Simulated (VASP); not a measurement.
Here is a VASP 6.6.1 calculation.

File INCAR:

```
ALGO = Normal
EDIFF = 1E-6
ENCUT = 500
GGA = PE
GGA_COMPAT = False
ISIF = 2
ISMEAR = 0
LASPH = True
LCHARG = True
LELF = True
LREAL = False
LVHAR = True
LWAVE = False
NBANDS = 20
NELM = 120
PREC = Accurate
SIGMA = 0.01
```

KPOINTS

```
k-points
0
Gamma
  3 3 2
```

The input POSCAR:

```
SnSe2
1.0
    3.8110000000      0.0000000000      0.0000000000
   -1.9055000000      3.3004228138      0.0000000000
    0.0000000000      0.0000000000      6.1360000000
Sn Se
1 2
Direct
    0.0000000000      0.0000000000      0.0000000000
    0.3333333333      0.6666666667      0.2490000000
    0.6666666667      0.3333333333      0.7510000000
```

Potentials or basis: VASP PAW PBE potentials, release 64 (Sn_d, Se).

Command:

```sh
$ cat potpaw_PBE.64/Sn_d/POTCAR potpaw_PBE.64/Se/POTCAR > POTCAR
$ mpirun -np 1 vasp_std > vasp.out
```

Question: Predict the pressure.

Answer: 6.9 GPa.

Question: Estimate the band gap on the k mesh.

Answer: 1.07 eV.

Stress tensor (GPa, compression positive):
```
7.76 0.00 0.00
0.00 7.76 0.00
0.00 0.00 5.09
```

Caveat: the k points lie up to 0.63 Å⁻¹ apart; spin-orbit coupling is left out, which moves the levels of the heavy elements; this functional lacks dispersion, which binds layers or chains, so the pressure and a relaxed spacing across them are unreliable. A k mesh can miss the band edges.

Cost: the PBE single point behind this (3 atoms in its input) needed 12 s on one MPI rank of Intel Xeon 8481C. The host was shared with other jobs.
